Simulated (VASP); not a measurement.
# PrNiO2 (P4/mmm) in VASP: single point with PBE

Aim: the single point of PrNiO2 with PBE.

All numbers are computed with VASP 6.6.1; they aren't measurements. Logs are shortened: lines on timing, memory, paths and dates and some standing lists are left out, and cuts for length are marked.

### 1 The cell of the first run

The structure is tetragonal, space group P4/mmm (No. 123). The conventional cell has a = 3.907 Å, b = 3.907 Å, c = 3.273 Å, α = 90.00°, β = 90.00°, γ = 90.00°. Within 3.4 Å of Pr (site symmetry 4/mmm) lie 8 O at 2.55 Å and 8 Ni at 3.21 Å and 2 Pr at 3.27 Å. Ni (site symmetry 4/mmm) has 4 O at 1.95 Å within 2.6 Å. Within 2.6 Å of O (site symmetry mmm) lie 2 Ni at 1.95 Å and 4 Pr at 2.55 Å.

### 2 Single point, PBE

Contents of INCAR:

```
PREC = Accurate ; ENCUT = 600
EDIFF = 1E-6 ; ISMEAR = 0
SIGMA = 0.05 ; LREAL = False
LASPH = True ; NELM = 200
ALGO = Normal ; ISIF = 2
LWAVE = False ; LCHARG = False
GGA = PE ; NBANDS = 26
GGA_COMPAT = False ; LMAXMIX = 6
```

Contents of KPOINTS:

```
Automatic mesh
0
Gamma
  10 10 12
```

Contents of POSCAR:

```
PrNiO2
1.0
    3.9065486584      0.0000000000      0.0000000000
    0.0000000000      3.9065486584      0.0000000000
    0.0000000000      0.0000000000      3.2726999861
Pr Ni O
1 1 2
Direct
    0.5000000000      0.5000000000      0.5000000000
    0.0000000000      0.0000000000      0.0000000000
    0.5000000000      0.0000000000      0.0000000000
    0.0000000000      0.5000000000      0.0000000000
```

Potentials or basis: VASP PAW PBE potentials, release 64 (Pr, Ni, O).

Launch:

```console
$ cat potpaw_PBE.64/Pr/POTCAR potpaw_PBE.64/Ni/POTCAR potpaw_PBE.64/O/POTCAR > POTCAR
$ mpirun -np 1 vasp_std > vasp.out
```

OUTCAR:

```text
PREC = Accurate
   ENCUT = 600
   EDIFF = 1E-6
   ISMEAR = 0
   LREAL = False
   LASPH = True
   NELM = 200
   ISIF = 2
   GGA = PE

 ion  position               nearest neighbor table
   1  0.500  0.500  0.500-   3 2.55   4 2.55   3 2.55   4 2.55   3 2.55   3 2.55   4 2.55   4 2.55
                             2 3.21   2 3.21   2 3.21   2 3.21   2 3.21   2 3.21   2 3.21   2 3.21
   2  0.000  0.000  0.000-   3 1.95   4 1.95   4 1.95   3 1.95   1 3.21   1 3.21   1 3.21   1 3.21
                             1 3.21   1 3.21   1 3.21   1 3.21
   3  0.500  0.000  0.000-   2 1.95   2 1.95   1 2.55   1 2.55   1 2.55   1 2.55
   4  0.000  0.500  0.000-   2 1.95   2 1.95   1 2.55   1 2.55   1 2.55   1 2.55

  LATTYP: Found a simple tetragonal cell.
 ALAT       =     3.9065486584
 C/A-ratio  =     0.8377471452

  Lattice vectors:

 A1 = (   3.9065486584,   0.0000000000,   0.0000000000)
 A2 = (   0.0000000000,   3.9065486584,   0.0000000000)
 A3 = (   0.0000000000,   0.0000000000,   3.2726999861)

Analysis of symmetry for initial positions (statically):
=====================================================================
 Subroutine PRICEL returns:
 Original cell was already a primitive cell.

 Routine SETGRP: Setting up the symmetry group for a
 simple tetragonal supercell.

 Subroutine GETGRP returns: Found 16 space group operations
 (whereof 16 operations were pure point group operations)
 out of a pool of 16 trial point group operations.

The static configuration has the point symmetry D_4h.

Analysis of symmetry for dynamics (positions and initial velocities):
=====================================================================
 Subroutine PRICEL returns:
 Original cell was already a primitive cell.

 Routine SETGRP: Setting up the symmetry group for a
 simple tetragonal supercell.

 Subroutine GETGRP returns: Found 16 space group operations
 (whereof 16 operations were pure point group operations)
 out of a pool of 16 trial point group operations.

The dynamic configuration has the point symmetry D_4h.

 Subroutine INISYM returns: Found 16 space group operations
 (whereof 16 operations are pure point group operations),
 and found     1 'primitive' translations

----------------------------------------------------------------------------------------

                                     Primitive cell

  volume of cell :      49.9451

  direct lattice vectors                    reciprocal lattice vectors
     3.906548658  0.000000000  0.000000000     0.255980429  0.000000000  0.000000000
     0.000000000  3.906548658  0.000000000     0.000000000  0.255980429  0.000000000
     0.000000000  0.000000000  3.272699986     0.000000000  0.000000000  0.305558103

  length of vectors
     3.906548658  3.906548658  3.272699986     0.255980429  0.255980429  0.305558103

  position of ions in fractional coordinates (direct lattice)
     0.500000000  0.500000000  0.500000000
     0.000000000  0.000000000  0.000000000
     0.500000000  0.000000000  0.000000000
     0.000000000  0.500000000  0.000000000

  ion indices of the primitive-cell ions
   primitive index   ion index
                 1           1
                 2           2
                 3           3
                 4           4

----------------------------------------------------------------------------------------

 KPOINTS: Automatic mesh

Automatic generation of k-mesh.
 Grid dimensions read from file:
 generate k-points for:   10   10   12

 Generating k-lattice:

  Cartesian coordinates                     Fractional coordinates (reciprocal lattice)
     0.025598043  0.000000000  0.000000000     0.100000000  0.000000000  0.000000000
     0.000000000  0.025598043  0.000000000     0.000000000  0.100000000  0.000000000
     0.000000000  0.000000000  0.025463175     0.000000000  0.000000000  0.083333333

  Length of vectors
     0.025598043  0.025598043  0.025463175

  Shift w.r.t. Gamma in fractional coordinates (k-lattice)
     0.000000000  0.000000000  0.000000000

 Subroutine IBZKPT returns following result:
 ===========================================

 Found    147 irreducible k-points:

 Following reciprocal coordinates:
            Coordinates               Weight
  0.000000  0.000000  0.000000      1.000000
  0.100000  0.000000  0.000000      4.000000
  0.200000  0.000000  0.000000      4.000000
  0.300000  0.000000  0.000000      4.000000
  0.400000  0.000000  0.000000      4.000000
  0.500000  0.000000  0.000000      2.000000
[... 16 lines left out ...]
  0.100000  0.000000  0.083333      8.000000
  0.200000  0.000000  0.083333      8.000000
 [... further k-points ...]
   k-points           NKPTS =    147   k-points in BZ     NKDIM =    147   number of bands    NBANDS=     26
   number of dos      NEDOS =    301   number of ions     NIONS =      4
   total plane-waves  NPLWV =  28672
   dimension x,y,z NGX =    32 NGY =   32 NGZ =   28
   dimension x,y,z NGXF=    64 NGYF=   64 NGZF=   56
   ions per type =               1   1   2
   NGX,Y,Z   is equivalent  to a cutoff of  13.62, 13.62, 14.22 a.u.
   NGXF,Y,Z  is equivalent  to a cutoff of  27.24, 27.24, 28.45 a.u.
 SYSTEM =  unknown system
   PREC   = accura    normal or accurate (medium, high low for compatibility)
   ISTART =      0    job   : 0-new  1-cont  2-samecut
   ICHARG =      2    charge: 1-file 2-atom 10-const
   ISPIN  =      1    spin polarized calculation?
   LNONCOLLINEAR =      F non collinear calculations
   LSORBIT =      F    spin-orbit coupling
   LASPH  =      T    aspherical Exc in radial PAW
   ENCUT  =  600.0 eV  44.10 Ry    6.64 a.u.   7.80  7.80  6.54*2*pi/ulx,y,z
   NELM   =    200;   NELMIN=  2; NELMDL= -5     # of ELM steps
   EDIFF  = 0.1E-05   stopping-criterion for ELM
   LREAL  =      F    real-space projection
   EDIFFG = 0.1E-04   stopping-criterion for IOM
   NSW    =      0    number of steps for IOM
   IBRION =     -1    ionic relax: 0-MD 1-quasi-New 2-CG
   NFREE  =      0    steps in history (QN), initial steepest desc. (CG)
   ISIF   =      2    stress and relaxation
   ISYM   =      2    0-nonsym 1-usesym 2-fastsym
   POTIM  = 0.5000    time-step for ionic-motion
   TEBEG  =    0.0;   TEEND  =   0.0 temperature during run
   PSTRESS=    0.0 pullay stress
   NELECT =      35.0000    total number of electrons
   NUPDOWN=      -1.0000    fix difference up-down
   EMIN   =  10.00;   EMAX   =-10.00  energy-range for DOS
   EFERMI =   0.00;   METHOD = LEGACY
   ISMEAR =     0;   SIGMA  =   0.05  broadening in eV -4-tet -1-fermi 0-gaus
   EFERMI_NEDOS =   21; number of points for ismear=-14 and -15
   IALGO  =     38    algorithm
   IMIX   =      4    mixing-type and parameters
     AMIX     =   0.40;   BMIX     =  1.00
     AMIX_MAG =   1.60;   BMIX_MAG =  1.00
  volume/ion in A,a.u.               =      12.49        84.26
  Fermi-wavevector in a.u.,A,eV,Ry     =   1.454119  2.747887 28.769004  2.114462
  Thomas-Fermi vector in A             =   2.571307
   LORBIT       =      0    0 simple, 1 ext, 2 COOP (PROOUT), +10 PAW based schemes
   GGA     = PE    functional components
   LHFCALC =     F    Hartree Fock is set to
   AEXX    =    0.0000 exact exchange contribution
   IVDW    =     0    specifies the selected vdW correction
   LEPSILON=     F    determine dielectric tensor
   LRPA    =     F    only Hartree local field effects (RPA)
 non-spin polarized calculation
 Gauss-broadening in eV      SIGMA  =   0.05
  energy-cutoff  :      600.00
  volume of cell :       49.95
 maximum number of plane-waves:      1684
 NGX is ok and might be reduce to    32

 number of electron      34.9999996 magnetization

 Free energy of the ion-electron system (eV)
  ---------------------------------------------------
  ext. energy  EPLUGINS =         0.00000000
  ---------------------------------------------------
  free energy    TOTEN  =       -28.78167686 eV

  energy without entropy =      -28.75361352  energy(sigma->0) =      -28.76764519

 E-fermi :   8.3686     XC(G=0): -11.9573

 val. band max:        8.3683960207   @ k =   0.5000   0.5000   0.0833
 cond. band min:       8.3692696864   @ k =   0.4000   0.4000   0.1667
 fundamental gap:      0.0008736657
 Fermi energy:         8.3685947973

 k-point     1 :       0.0000    0.0000    0.0000
  band No.  band energies     occupation
      1     -27.6543      2.00000
      2     -11.6024      2.00000
      3     -10.7765      2.00000
      4      -9.6616      2.00000
      5      -9.6616      2.00000
      6      -8.9783      2.00000
[... 18 lines left out ...]
     25       8.9886      0.00000
     26      10.3970      0.00000

 k-point     2 :       0.1000    0.0000    0.0000
  band No.  band energies     occupation
      1     -27.6503      2.00000
      2     -11.6786      2.00000
      3     -10.9157      2.00000
      4      -9.6567      2.00000
      5      -9.4056      2.00000
      6      -8.9706      2.00000
[... 18 lines left out ...]
     25       8.9830      0.00000
     26      10.7072      0.00000

 k-point     3 :       0.2000    0.0000    0.0000
  band No.  band energies     occupation
      1     -27.6399      2.00000
      2     -11.9247      2.00000
      3     -11.0378      2.00000
      4      -9.6439      2.00000
      5      -8.9503      2.00000
      6      -8.9296      2.00000
[... 18 lines left out ...]
     25       8.9881      0.00000
     26      11.1748      0.00000

 k-point     4 :       0.3000    0.0000    0.0000
  band No.  band energies     occupation
      1     -27.6269      2.00000
      2     -12.2277      2.00000
      3     -11.0421      2.00000
      4      -9.6281      2.00000
      5      -8.9249      2.00000
      6      -8.4854      2.00000
[... 18 lines left out ...]
     25       9.1716      0.00000
     26      11.6220      0.00000

 k-point     5 :       0.4000    0.0000    0.0000
  band No.  band energies     occupation
      1     -27.6164      2.00000
      2     -12.4486      2.00000
      3     -11.0130      2.00000
      4      -9.6151      2.00000
      5      -8.9041      2.00000
      6      -8.1796      2.00000
[... 18 lines left out ...]
     25       9.3572      0.00000
     26      11.8619      0.00000

 k-point     6 :       0.5000    0.0000    0.0000
  band No.  band energies     occupation
      1     -27.6123      2.00000
      2     -12.5275      2.00000
      3     -10.9985      2.00000
      4      -9.6102      2.00000
      5      -8.8961      2.00000
      6      -8.0709      2.00000
[... 427 lines left out ...]
 k-point    21 :       0.5000    0.5000    0.0000
  band No.  band energies     occupation
      1     -27.5727      2.00000
      2     -12.3382      2.00000
      3     -12.3382      2.00000
      4      -8.8078      2.00000
      5      -7.9699      2.00000
      6      -7.9699      2.00000
[... 18 lines left out ...]
     25      11.3705      0.00000
     26      11.9312      0.00000

 k-point    22 :       0.0000    0.0000    0.0833
  band No.  band energies     occupation
      1     -27.6399      2.00000
      2     -11.7302      2.00000
      3     -10.7640      2.00000
      4      -9.6388      2.00000
      5      -9.6388      2.00000
      6      -8.9135      2.00000
[... 18 lines left out ...]
     25       9.0914      0.00000
     26      10.6044      0.00000

 k-point    23 :       0.1000    0.0000    0.0833
  band No.  band energies     occupation
      1     -27.6359      2.00000
      2     -11.7804      2.00000
      3     -10.9056      2.00000
      4      -9.6340      2.00000
      5      -9.4384      2.00000
      6      -8.8820      2.00000
[... 18 lines left out ...]
     25       9.1276      0.00000
     26      10.8246      0.00000

 k-point    24 :       0.2000    0.0000    0.0833
  band No.  band energies     occupation
      1     -27.6257      2.00000
      2     -11.9561      2.00000
      3     -11.0700      2.00000
      4      -9.6213      2.00000
      5      -9.1290      2.00000
      6      -8.7456      2.00000
[... 18 lines left out ...]
     25       9.2670      0.00000
     26      11.3638      0.00000

 [... further k-points ...]
[... 5 lines left out ...]
  --------------------------------------------------------------------------------------
  -------------------------------------------------------------------------------------
  Total       -1.0838578     -1.0838578     -1.4148051      0.0000000     -0.0000000     -0.0000000
  in kB      -34.7688427    -34.7688427    -45.3852275      0.0000000     -0.0000000     -0.0000000
  external PRESSURE =     -38.3076377 kB  Pullay stress =       0.0000000 kB

 VOLUME and BASIS-vectors are now :
 -----------------------------------------------------------------------------
  energy-cutoff  :      600.00
  volume of cell :       49.95
      direct lattice vectors                 reciprocal lattice vectors
     3.906548658  0.000000000  0.000000000     0.255980429  0.000000000  0.000000000
     0.000000000  3.906548658  0.000000000     0.000000000  0.255980429  0.000000000
     0.000000000  0.000000000  3.272699986     0.000000000  0.000000000  0.305558103

 POSITION                                       TOTAL-FORCE (eV/Angst)
 -----------------------------------------------------------------------------------
      1.95327      1.95327      1.63635         0.000000      0.000000      0.000000
      0.00000      0.00000      0.00000         0.000000      0.000000      0.000000
      1.95327      0.00000      0.00000         0.000000      0.000000      0.000000
      0.00000      1.95327      0.00000         0.000000      0.000000      0.000000
 -----------------------------------------------------------------------------------
    total drift:                                0.000000      0.000000     -0.000000

  FREE ENERGIE OF THE ION-ELECTRON SYSTEM (eV)
  ---------------------------------------------------
  free  energy   TOTEN  =       -28.7816768635 eV

  energy  without entropy=      -28.7536135247  energy(sigma->0) =      -28.76764519
```

Run time: 4.4 min. Hardware: 1 thread of Intel Xeon (Emerald Rapids), shared host; peak memory 0.39 GiB.

Results:

```
Free energy            : -28.7817 eV
Pressure               : -3.8 GPa
Band gap on the k mesh : zero (an odd number of electrons rules out a gap without spin polarisation)
```

Stress tensor (GPa, compression positive):
```
-3.48  0.00  0.00
 0.00 -3.48  0.00
 0.00  0.00 -4.54
```

Caveat: the cell stands under tension; spin-orbit coupling is left out, which moves the levels of the heavy elements; an odd number of electrons without spin polarisation forces a metal; a magnetic or distorted state may lie lower; the run has no spin polarisation; semilocal functionals describe open f shells poorly, which spoils levels, moments and volumes.
